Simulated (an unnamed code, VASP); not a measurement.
P in VASP and in the unnamed code

```
P
1.0
     1.66016   -5.61509    0.00000
     1.66016    5.61509    0.00000
     0.00000    0.00000    4.54419
P
4
Direct
  0.09447 0.90553 0.91416
  0.59447 0.40553 0.58584
  0.90553 0.09447 0.08584
  0.40553 0.59447 0.41416
```

Alike in both runs: functional PBE; k mesh 6 × 6 × 4; occupations fermi-dirac, width 0.05 eV; no spin polarisation.

The unnamed code relaxed the structure, and its values are those at the end. VASP's run is a single point on that final structure, the one shown.

|  | VASP | unnamed code |
| --- | --- | --- |
| version | VASP 6.6.1 | unnamed code |
| potentials or method | VASP PAW PBE potentials, release 64 (P) | plane waves (420 eV) with PAW, scalar-relativistic |
| plane-wave cutoff (eV) | 520 | 420 |
| valence electrons in the cell | 20 | 20 |

```tsv
	VASP	unnamed code	unnamed code less VASP
pressure (GPa)	-0.3	0.0	+0.31
rms of the force components (eV/Å)	0.029	0.000	-0.0291
```
